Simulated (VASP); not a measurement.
Write the native input for VASP 6.6.1 that does the following.

- Task: relaxation of cell and atoms
- Functional: PBEsol
- Potentials or basis: VASP PAW PBE potentials, release 64 (Co, Pd, O)
- Cutoff: 600 eV
- k mesh: 9 × 9 × 9
- Occupations: gaussian, width 0.1 eV
- Spin: no spin polarisation
- Dipole correction: no
- Further INCAR settings: ALGO = Normal; EDIFF = 1e-06; IBRION = 2; EDIFFG = -0.05; NSW = 100; ISIF = 3

The structure of CoPdO2 lies in POSCAR:

```
CoPdO2
1.0
    1.4224995077      0.8212804737      5.9600000000
   -1.4224995077      0.8212804737      5.9600000000
    0.0000000000     -1.6425609474      5.9600000000
Co Pd O
1 1 2
Direct
    0.5000000000      0.5000000000      0.5000000000
    0.0000000000      0.0000000000      0.0000000000
    0.1121500000      0.1121500000      0.1121500000
    0.8878500000      0.8878500000      0.8878500000
```

These files were run (other wordings do the same):

INCAR

```
SYSTEM = CoPdO2
ALGO = Normal ; EDIFF = 1E-6
EDIFFG = -0.05 ; ENCUT = 600
GGA = PS ; IBRION = 2
ISIF = 3 ; ISMEAR = 0
LASPH = .True. ; LCHARG = .False.
LREAL = .False. ; LWAVE = .False.
NELM = 100 ; NSW = 100
PREC = Accurate ; SIGMA = 0.1
```

KPOINTS

```
k-points
0
Gamma
  9 9 9
  0 0 0
```

Potentials or basis: VASP PAW PBE potentials, release 64 (Co, Pd, O).

Command:

```sh
$ cat potpaw_PBE.64/Co/POTCAR potpaw_PBE.64/Pd/POTCAR potpaw_PBE.64/O/POTCAR > POTCAR
$ mpirun -np 1 vasp_std > vasp.out
```

It gave:

The relaxed volume is 10.07 Å³/atom, the relaxed cell is a = 6.094 Å, b = 6.094 Å, c = 6.094 Å, α = 26.70°, β = 26.70°, γ = 26.70° and the space group after relaxing (to 0.05 Å) is R-3m (No. 166). The energy gained by relaxing is 11.0 meV/atom. The ionic steps are 3. The pressure after relaxing is -0.2 GPa. The largest force after relaxing is 0.026 eV/Å.

Caveat: the PAW data sets were made with another functional, which shifts forces and pressure a little; an odd number of electrons without spin polarisation forces a metal; a magnetic or distorted state may lie lower; the run has no spin polarisation; the relaxation stopped at a loose force limit of 0.05 eV/Å, so its end isn't a converged minimum.

It took 9.5 min on 1 thread of Intel(R) Xeon(R) 6975P-C (Granite Rapids), with other jobs on the host, peak memory 0.42 GiB.
